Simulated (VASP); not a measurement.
## VCoC4N4: single point with PBE

VCoC4N4:

```
V Co C N
1.0
     5.56094    0.00000    0.00000
     0.00000    5.56094    0.00000
     0.00000    0.00000    5.56094
V Co C N
1 1 4 4
Direct
  0.50000 0.50000 0.50000
  0.00000 0.00000 0.00000
  0.18449 0.18449 0.18449
  0.18449 0.81551 0.81551
  0.81551 0.18449 0.81551
  0.81551 0.81551 0.18449
  0.30988 0.30988 0.30988
  0.30988 0.69012 0.69012
  0.69012 0.30988 0.69012
  0.69012 0.69012 0.30988
```

| Quantity | Value |
| --- | --- |
| Program | VASP 6.6.1 |
| Task | single point |
| Functional | PBE |
| Potentials or basis | VASP PAW PBE potentials, release 64 (V_sv, Co, C, N) |
| Cutoff | 520 eV |
| k mesh | 6 × 6 × 6 |
| Occupations | gaussian, width 0.02 eV |
| Spin | no spin polarisation |
| Dipole correction | no |
| Further INCAR settings | ALGO = Normal; EDIFF = 1e-06; NBANDS = 40 |

```yaml
Pressure: 0.3 GPa
Largest_force: 0.194 eV/Å
Band_gap_on_the_k_mesh: 0.41 eV (least direct gap 0.45 eV)
```

Forces in eV/Å, atoms in the order of the input:
```
V    0.000  0.000  0.000
Co   0.000  0.000  0.000
C   -0.112 -0.112 -0.112
C   -0.112  0.112  0.112
C    0.112 -0.112  0.112
C    0.112  0.112 -0.112
N    0.088  0.088  0.088
N    0.088 -0.088 -0.088
N   -0.088  0.088 -0.088
N   -0.088 -0.088  0.088
```

Levels at points of the mesh, in eV from the valence-band top:
```csv
k point,band 25,band 26,band 27,band 28,band 29,band 30,band 31,band 32,band 33,band 34
"(0.00, 0.00, 0.00)",-1.78,-1.78,-0.28,-0.28,-0.28,0.69,0.69,1.67,1.67,1.67
"(0.50, 0.00, 0.00)",-1.53,-1.15,-0.87,-0.16,-0.16,0.41,1.25,1.84,2.00,2.00
"(0.50, 0.50, 0.00)",-1.49,-1.14,-0.74,-0.02,-0.02,0.43,1.21,1.77,1.96,1.96
"(0.50, 0.50, 0.50)",-1.79,-1.79,-0.04,-0.04,-0.04,0.82,0.82,1.73,1.73,1.73
```

Wall time 96 s on 1 thread of Intel(R) Xeon(R) 6975P-C (Granite Rapids) (shared host), peak memory 0.33 GiB.

A k mesh can miss the band edges. Spin polarisation is off, so any magnetic state and its effect on volume and gap are missing.
